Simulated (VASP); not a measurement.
# WS2 (P6_3/mmc) in VASP: single point with r2SCAN

Aim: the single point of WS2 with r2SCAN.

All numbers are computed with VASP 6.6.1; they aren't measurements. Logs are shortened: lines on timing, memory, paths and dates and some standing lists are left out, and cuts for length are marked.

### 1 The cell of the first run

Symmetry: P6_3/mmc, No. 194, hexagonal system. The conventional cell has a = 3.170 Å, b = 3.170 Å, c = 12.116 Å, α = 90.00°, β = 90.00°, γ = 120.00°. Within 3.2 Å of W (site symmetry -6m2) lie 6 S at 2.40 Å and 6 W at 3.17 Å. S (site symmetry 3m) has 3 W at 2.40 Å and 7 S at 3.12 to 3.17 Å within 3.2 Å.

### 2 Single point, r2SCAN, non-collinear spin, zero start, spin-orbit coupling (uniaxial z strain -3.0%)

Input file POSCAR:

```
WS2
1.0
    3.1699462934      0.0000000000      0.0000000000
   -1.5849731467      2.7452540187      0.0000000000
    0.0000000000      0.0000000000     12.1163384359
W S
2 4
Direct
    0.3333333333      0.6666666667      0.2500000000
    0.6666666667      0.3333333333      0.7500000000
    0.6666666667      0.3333333333      0.3786382076
    0.6666666667      0.3333333333      0.1213617924
    0.3333333333      0.6666666667      0.8786382076
    0.3333333333      0.6666666667      0.6213617924
```

Input file INCAR.step1:

```
SYSTEM = WS2
ALGO = Normal
EDIFF = 1E-5
ENCUT = 550
GGA = PE
GGA_COMPAT = .False.
ISMEAR = -1
KPAR = 4
LASPH = .True.
LCHARG = .False.
LMAXMIX = 4
LNONCOLLINEAR = .True.
LREAL = .False.
LSORBIT = .True.
LWAVE = .True.
MAGMOM = 0 0 0 0 0 0 0 0 0 0 0 0 0 0 0 0 0 0
NBANDS = 68
NELM = 200
PREC = Accurate
SIGMA = 0.02
```

Input file INCAR.step2:

```
SYSTEM = WS2
ALGO = Normal
EDIFF = 1E-6
ENCUT = 550
GGA_COMPAT = .False.
ISIF = 2
ISMEAR = -1
ISTART = 1
KPAR = 4
LASPH = .True.
LCHARG = .False.
LMAXMIX = 4
LMIXTAU = .True.
LNONCOLLINEAR = .True.
LORBIT = 11
LORBMOM = .True.
LREAL = .False.
LSORBIT = .True.
LWAVE = .False.
MAGMOM = 0 0 0 0 0 0 0 0 0 0 0 0 0 0 0 0 0 0
METAGGA = R2SCAN
NBANDS = 68
NELM = 200
PREC = Accurate
SIGMA = 0.02
```

Input file KPOINTS:

```
k-points
0
Gamma
  12 12 2
  0 0 0
```

Potentials or basis: VASP PAW PBE potentials, release 64 (W_sv, S).

Run with:

```console
$ cat potpaw_PBE.64/W_sv/POTCAR potpaw_PBE.64/S/POTCAR > POTCAR
$ cp INCAR.step1 INCAR
$ mpirun -np 4 vasp_ncl > vasp.out
$ cp INCAR.step2 INCAR
$ mpirun -np 4 vasp_ncl > vasp.out
```

OUTCAR:

```text
SYSTEM = WS2
   EDIFF = 1E-6
   ENCUT = 550
   ISIF = 2
   ISMEAR = -1
   ISTART = 1
   LASPH = .True.
   LNONCOLLINEAR = .True.
   LORBIT = 11
   LREAL = .False.
   LSORBIT = .True.
   METAGGA = R2SCAN
   NELM = 200
   PREC = Accurate

 ion  position               nearest neighbor table
   1  0.333  0.667  0.250-   3 2.40   4 2.40   3 2.40   4 2.40   3 2.40   4 2.40
   2  0.667  0.333  0.750-   5 2.40   6 2.40   5 2.40   6 2.40   5 2.40   6 2.40
   3  0.667  0.333  0.379-   1 2.40   1 2.40   1 2.40
   4  0.667  0.333  0.121-   1 2.40   1 2.40   1 2.40
   5  0.333  0.667  0.879-   2 2.40   2 2.40   2 2.40
   6  0.333  0.667  0.621-   2 2.40   2 2.40   2 2.40

  LATTYP: Found a hexagonal cell.
 ALAT       =     3.1699462934
 C/A-ratio  =     3.8222535382

  Lattice vectors:

 A1 = (   3.1699462934,   0.0000000000,   0.0000000000)
 A2 = (  -1.5849731467,   2.7452540187,   0.0000000000)
 A3 = (   0.0000000000,   0.0000000000,  12.1163384359)

Analysis of symmetry for initial positions (statically):
=====================================================================
 Subroutine PRICEL returns:
 Original cell was already a primitive cell.

 Routine SETGRP: Setting up the symmetry group for a
 hexagonal supercell.

 Subroutine GETGRP returns: Found 24 space group operations
 (whereof 12 operations were pure point group operations)
 out of a pool of 24 trial point group operations.

The static configuration has the point symmetry D_3d.
 The point group associated with its full space group is D_6h.

Analysis of symmetry for dynamics (positions and initial velocities):
=====================================================================
 Subroutine PRICEL returns:
 Original cell was already a primitive cell.

 Routine SETGRP: Setting up the symmetry group for a
 hexagonal supercell.

 Subroutine GETGRP returns: Found 24 space group operations
 (whereof 12 operations were pure point group operations)
 out of a pool of 24 trial point group operations.

The dynamic configuration has the point symmetry D_3d.
 The point group associated with its full space group is D_6h.

Analysis of structural, dynamic, and magnetic symmetry:
=====================================================================
 Subroutine PRICEL returns:
 Original cell was already a primitive cell.

 Routine SETGRP: Setting up the symmetry group for a
 hexagonal supercell.

 Subroutine GETGRP returns: Found 24 space group operations
 (whereof 12 operations were pure point group operations)
 out of a pool of 24 trial point group operations.

The overall configuration has the point symmetry D_3d.
 The point group associated with its full space group is D_6h.

 Subroutine INISYM returns: Found 24 space group operations
 (whereof 12 operations are pure point group operations),
 and found     1 'primitive' translations

----------------------------------------------------------------------------------------

                                     Primitive cell

  volume of cell :     105.4401

  direct lattice vectors                    reciprocal lattice vectors
     3.169946293  0.000000000  0.000000000     0.315462758  0.182132508  0.000000000
    -1.584973147  2.745254019  0.000000000     0.000000000  0.364265016  0.000000000
     0.000000000  0.000000000 12.116338436     0.000000000  0.000000000  0.082533185

  length of vectors
     3.169946293  3.169946293 12.116338436     0.364265016  0.364265016  0.082533185

  position of ions in fractional coordinates (direct lattice)
     0.333333333  0.666666667  0.250000000
     0.666666667  0.333333333  0.750000000
     0.666666667  0.333333333  0.378638208
     0.666666667  0.333333333  0.121361792
     0.333333333  0.666666667  0.878638208
     0.333333333  0.666666667  0.621361792

  ion indices of the primitive-cell ions
   primitive index   ion index
                 1           1
                 2           2
                 3           3
                 4           4
                 5           5
                 6           6

----------------------------------------------------------------------------------------

 KPOINTS: k-points

Automatic generation of k-mesh.
 Grid dimensions read from file:
 generate k-points for:   12   12    2

 Generating k-lattice:

  Cartesian coordinates                     Fractional coordinates (reciprocal lattice)
     0.026288563  0.015177709  0.000000000     0.083333333  0.000000000  0.000000000
     0.000000000  0.030355418  0.000000000     0.000000000  0.083333333  0.000000000
     0.000000000  0.000000000  0.041266592     0.000000000  0.000000000  0.500000000

  Length of vectors
     0.030355418  0.030355418  0.041266592
[... 88 lines left out ...]
   NGX = 13   NGY = 13   NGZ = 47

 number of electron      51.9999992 magnetization      -0.0000000      0.0000000      0.0000000

 number of electron      51.9999992 magnetization      -0.0000000      0.0000000     -0.0000000

 Free energy of the ion-electron system (eV)
  ---------------------------------------------------
  ext. energy  EPLUGINS =         0.00000000
  ---------------------------------------------------
  free energy    TOTEN  =      -141.54998268 eV

  energy without entropy =     -141.54998268  energy(sigma->0) =     -141.54998268

 E-fermi :   8.0005     XC(G=0): -11.7455

 val. band max:        7.5814041434   @ k =   0.0000   0.0000   0.0000
 cond. band min:       8.5467713988   @ k =   0.1667   0.1667   0.0000
 fundamental gap:      0.9653672553
 Fermi energy:         8.0005481314

 k-point     1 :       0.0000    0.0000    0.0000
  band No.  band energies     occupation
      1     -69.1438      1.00000
      2     -69.1438      1.00000
      3     -69.1438      1.00000
      4     -69.1438      1.00000
      5     -38.5756      1.00000
      6     -38.5756      1.00000
[... 1597 lines left out ...]
     63      10.9942      0.00000
     64      10.9942      0.00000

 [... further k-points ...]

 [bands above 64 left out]

------------------------ aborting loop because EDIFF is reached ----------------------------------------

  FORCE on cell =-STRESS in cart. coord.  units (eV):
  Direction    XX          YY          ZZ          XY          YZ          ZX
  --------------------------------------------------------------------------------------
  -------------------------------------------------------------------------------------
  Total        1.5130955      1.5130955      2.3074586      0.0000000     -0.0000000     -0.0000000
  in kB       22.9917001     22.9917001     35.0621605      0.0000000     -0.0000000     -0.0000000
  external PRESSURE =      27.0151869 kB  Pullay stress =       0.0000000 kB

 VOLUME and BASIS-vectors are now :
 -----------------------------------------------------------------------------
  energy-cutoff  :      550.00
  volume of cell :      105.44
      direct lattice vectors                 reciprocal lattice vectors
     3.169946293  0.000000000  0.000000000     0.315462758  0.182132508  0.000000000
    -1.584973147  2.745254019  0.000000000     0.000000000  0.364265016  0.000000000
     0.000000000  0.000000000 12.116338436     0.000000000  0.000000000  0.082533185

 POSITION                                       TOTAL-FORCE (eV/Angst)
 -----------------------------------------------------------------------------------
     -0.00000      1.83017      3.02908        -0.000000      0.000000      0.000000
      1.58497      0.91508      9.08725         0.000000     -0.000000      0.000000
      1.58497      0.91508      4.58771         0.000000      0.000000     -0.005441
      1.58497      0.91508      1.47046         0.000000      0.000000      0.005441
     -0.00000      1.83017     10.64588        -0.000000      0.000000     -0.005441
     -0.00000      1.83017      7.52863        -0.000000      0.000000      0.005441
 -----------------------------------------------------------------------------------
    total drift:                                0.000000     -0.000000      0.000000

  FREE ENERGIE OF THE ION-ELECTRON SYSTEM (eV)
  ---------------------------------------------------
  free  energy   TOTEN  =      -141.5499826758 eV

  energy  without entropy=     -141.5499826758  energy(sigma->0) =     -141.54998268

 orbital moment (x)

 # of ion     p       d       tot
 ----------------------------------------
  1         0.000  -0.000  -0.000
  2        -0.000  -0.000  -0.000
  3        -0.000   0.000  -0.000
  4         0.000   0.000   0.000
  5         0.000   0.000   0.000
  6        -0.000   0.000  -0.000
 ----------------------------------------
           -0.000  -0.000  -0.000

 orbital moment (y)

 # of ion     p       d       tot
 ----------------------------------------
  1        -0.000  -0.000  -0.000
  2         0.000  -0.000  -0.000
  3        -0.000   0.000  -0.000
  4         0.000   0.000   0.000
  5         0.000   0.000   0.000
  6        -0.000   0.000  -0.000
 ----------------------------------------
            0.000  -0.000   0.000

 orbital moment (z)

 # of ion     p       d       tot
 ----------------------------------------
  1         0.000   0.000   0.000
  2         0.000   0.000   0.000
  3         0.000   0.000   0.000
  4         0.000   0.000   0.000
  5         0.000   0.000   0.000
  6         0.000   0.000   0.000
 ----------------------------------------
            0.000   0.000   0.000

 Spin-Orbit-Coupling matrix elements

 Ion:    1  E_soc:     -1.4387443
 l=   1
     0.0000000    -0.2129499    -0.2138529
    -0.2129499     0.0000000    -0.2129499
    -0.2138529    -0.2129499     0.0000000
 l=   2
     0.0000000    -0.0050184     0.0000000    -0.0050184    -0.0222513
    -0.0050184     0.0000000    -0.0165269    -0.0042410    -0.0050184
     0.0000000    -0.0165269     0.0000000    -0.0165269     0.0000000
    -0.0050184    -0.0042410    -0.0165269     0.0000000    -0.0050184
    -0.0222513    -0.0050184     0.0000000    -0.0050184     0.0000000
 l=   3
     0.0000000     0.0000000     0.0000000     0.0000000     0.0000000     0.0000000     0.0000000
     0.0000000     0.0000000     0.0000000     0.0000000     0.0000000     0.0000000     0.0000000
     0.0000000     0.0000000     0.0000000     0.0000000     0.0000000     0.0000000     0.0000000
     0.0000000     0.0000000     0.0000000     0.0000000     0.0000000     0.0000000     0.0000000
[... 89 lines left out ...]
 l=   2
     0.0000000     0.0000000     0.0000000     0.0000000     0.0000000
     0.0000000     0.0000000     0.0000000     0.0000000     0.0000000
     0.0000000     0.0000000     0.0000000     0.0000000     0.0000000
     0.0000000     0.0000000     0.0000000     0.0000000     0.0000000
     0.0000000     0.0000000     0.0000000     0.0000000     0.0000000
 l=   3
     0.0000000     0.0000000     0.0000000     0.0000000     0.0000000     0.0000000     0.0000000
     0.0000000     0.0000000     0.0000000     0.0000000     0.0000000     0.0000000     0.0000000
     0.0000000     0.0000000     0.0000000     0.0000000     0.0000000     0.0000000     0.0000000
     0.0000000     0.0000000     0.0000000     0.0000000     0.0000000     0.0000000     0.0000000
     0.0000000     0.0000000     0.0000000     0.0000000     0.0000000     0.0000000     0.0000000
     0.0000000     0.0000000     0.0000000     0.0000000     0.0000000     0.0000000     0.0000000
     0.0000000     0.0000000     0.0000000     0.0000000     0.0000000     0.0000000     0.0000000

 total charge

# of ion       s       p       d       tot
------------------------------------------
    1        2.314   6.339   3.375  12.028
    2        2.314   6.339   3.375  12.028
    3        1.352   2.392   0.000   3.744
    4        1.352   2.392   0.000   3.744
    5        1.352   2.392   0.000   3.744
    6        1.352   2.392   0.000   3.744
--------------------------------------------------
tot         10.035  22.245   6.750  39.030

 magnetization (x)

# of ion       s       p       d       tot
------------------------------------------
    1       -0.000   0.000  -0.000  -0.000
    2       -0.000   0.000   0.000   0.000
    3       -0.000  -0.000   0.000  -0.000
    4        0.000  -0.000   0.000  -0.000
    5        0.000   0.000   0.000   0.000
    6       -0.000   0.000   0.000   0.000
--------------------------------------------------
tot         -0.000   0.000   0.000   0.000

 magnetization (y)

# of ion       s       p       d       tot
------------------------------------------
    1       -0.000  -0.000   0.000   0.000
    2        0.000   0.000   0.000   0.000
    3        0.000   0.000   0.000   0.000
    4        0.000   0.000   0.000   0.000
    5       -0.000  -0.000   0.000  -0.000
    6        0.000  -0.000   0.000  -0.000
--------------------------------------------------
tot         -0.000  -0.000   0.000  -0.000

 magnetization (z)

# of ion       s       p       d       tot
------------------------------------------
    1        0.000   0.000   0.000   0.000
    2        0.000   0.000   0.000   0.000
    3        0.000   0.000   0.000   0.000
    4        0.000   0.000   0.000   0.000
    5        0.000   0.000   0.000   0.000
    6        0.000   0.000   0.000   0.000
--------------------------------------------------
tot          0.000   0.000   0.000   0.000
```

Run time: 20 min. Hardware: 4 MPI ranks of Oxide Virtual Turin-like, shared host; peak memory 0.82 GiB.

Results:

```yaml
Free_energy: -141.5500 eV
Pressure: 2.7 GPa
Largest_force: 0.005 eV/Å
Net_moment: 0.00 μB per cell
Valence_electrons_inside_the_program's_atomic_spheres: W 12.03; S 3.74
```

Forces in eV/Å, atoms in the order of the input:
```
W    0.000  0.000  0.000
W    0.000  0.000  0.000
S    0.000  0.000 -0.005
S    0.000  0.000  0.005
S    0.000  0.000 -0.005
S    0.000  0.000  0.005
```

Moments on the atoms (μB; x, y, z):
```
W   0.00 0.00 0.00
W   0.00 0.00 0.00
S   0.00 0.00 0.00
S   0.00 0.00 0.00
S   0.00 0.00 0.00
S   0.00 0.00 0.00
```

Caveat: the cell differs from its parent crystal (uniaxial z strain -3.0%); the PAW data sets were made with another functional, which shifts forces and pressure a little.
